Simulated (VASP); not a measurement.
Here is a VASP 6.6.1 calculation.

Contents of POSCAR:

```
CeO2
1.0
    0.0000000000      2.7366883037      2.7366883037
    2.7366883037      0.0000000000      2.7366883037
    2.7366883037      2.7366883037      0.0000000000
Ce O
1 2
Direct
    0.0000000000      0.0000000000      0.0000000000
    0.2500000000      0.2500000000      0.2500000000
    0.7500000000      0.7500000000      0.7500000000
```

The input INCAR.step1:

```
SYSTEM = CeO2
PREC = Accurate
ENCUT = 520
ISMEAR = 0
SIGMA = 0.05
LREAL = .False.
LASPH = .True.
NELM = 80
NBANDS = 19
GGA = PE
ALGO = Normal
EDIFF = 1E-4
LWAVE = .True.
LCHARG = .False.
```

File INCAR.step2:

```
SYSTEM = CeO2
PREC = Accurate
ENCUT = 520
EDIFF = 1E-6
ISMEAR = 0
SIGMA = 0.05
LREAL = .False.
LASPH = .True.
NELM = 80
ALGO = Normal
ISIF = 2
LWAVE = .False.
LCHARG = .True.
METAGGA = R2SCAN
LMIXTAU = .True.
LELF = .True.
LVHAR = .True.
NBANDS = 19
ISTART = 1
```

The input KPOINTS:

```
Automatic mesh
0
Gamma
  8 8 8
  0 0 0
```

Potentials or basis: VASP PAW PBE potentials, release 64 (Ce, O).

Run with:

```bash
$ cat potpaw_PBE.64/Ce/POTCAR potpaw_PBE.64/O/POTCAR > POTCAR
$ cp INCAR.step1 INCAR
$ mpirun -np 1 vasp_std > vasp.out
$ cp INCAR.step2 INCAR
$ mpirun -np 1 vasp_std > vasp.out
```

Q: What does it give for the pressure?

A: -3.9 GPa.

Q: Estimate the band gap on the k mesh.

A: 2.10 eV (least direct gap 2.22 eV).

Caveat: the cell stands under tension; the PAW data sets were made with another functional, which shifts forces and pressure a little; spin-orbit coupling is left out, which moves the levels of the heavy elements. A k mesh can miss the band edges.

Timing: the r2SCAN single point behind this (3 atoms in its input) needed 80 s of wall time on one MPI rank of AMD EPYC 9R45 (Zen 5). The host was shared with other jobs, which can slow a run.
